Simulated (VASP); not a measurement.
A run of VASP 6.6.1 is set up as follows.

The input INCAR:

```
PREC = Accurate
ENCUT = 520
EDIFF = 1E-7
ISMEAR = 0
SIGMA = 0.02
LREAL = False
LASPH = True
NELM = 100
ALGO = Normal
ISIF = 2
LWAVE = False
LCHARG = False
GGA = PE
IVDW = 12
NBANDS = 18
```

The input KPOINTS:

```
Automatic mesh
0
Gamma
  9 9 4
```

Contents of POSCAR:

```
N
1.0
    3.6488277856      0.0000000000      0.0000000000
   -1.8244138928      3.1599775564      0.0000000000
    0.0000000000      0.0000000000      7.4107104211
N
4
Direct
    0.3333333333      0.6666666667      0.3243481465
    0.3333333333      0.6666666667      0.1756518535
    0.6666666667      0.3333333333      0.8243481465
    0.6666666667      0.3333333333      0.6756518535
```

Potentials or basis: VASP PAW PBE potentials, release 64 (N).

Run with:

```console
$ cat potpaw_PBE.64/N/POTCAR > POTCAR
$ mpirun -np 1 vasp_std > vasp.out
```

(1) What does it give for the dispersion energy per atom?

(2) Predict the band gap on the k mesh.

## Answers

(1) -0.059 eV.

(2) 6.95 eV (least direct gap 7.04 eV).

Caveat: the standard files for N, O and F lose accuracy on very short bonds; forces of over 1 eV/Å act on the atoms, so gaps and moduli don't describe the material at rest.

Timing: the PBE+D3(BJ) single point behind this (4 atoms in its input) took 91 s (wall time) on one MPI rank of Intel Xeon 8259CL. The host was shared with other jobs, which can slow a run.
